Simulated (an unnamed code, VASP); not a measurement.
**Be2ZnN2: VASP beside the unnamed code**

```
Be Zn N
1.0
    -1.50645    1.50645    4.73667
     1.50645   -1.50645    4.73667
     1.50645    1.50645   -4.73667
Be Zn N
2 1 2
Direct
  0.34430 0.34430 0.00000
  0.65570 0.65570 0.00000
  0.00000 0.00000 0.00000
  0.14110 0.14110 0.00000
  0.85890 0.85890 0.00000
```

Alike in both runs: task relaxation of cell and atoms; functional PBE; k mesh 10 × 10 × 10; occupations gaussian, width 0.1 eV; no spin polarisation.

|  | VASP | unnamed code |
| --- | --- | --- |
| version | VASP 6.6.1 | unnamed code |
| potentials or method | VASP PAW PBE potentials, release 64 (Be, Zn, N), cutoff 600 eV | scalar-relativistic, plane waves, PAW |
| valence electrons in the cell | 26 | 26 |

|  | VASP | unnamed code | unnamed code less VASP |
| --- | --- | --- | --- |
| gap on the k mesh at the Fermi level, each at its own relaxed structure (eV) | none | none | - |
| relaxed volume (Å³/atom) | 10.32 | 8.57 | -1.754 |
| relaxed cell length with the largest relative difference (Å) | 6.167 | 6.049 | -0.1175 |

A gap of «none» marks a metal or a gap that the smearing closes. One of these differences is far larger than is usual between the two programs; its cause wasn't traced.

Noted on VASP's run: the volume moved by over 15 %.
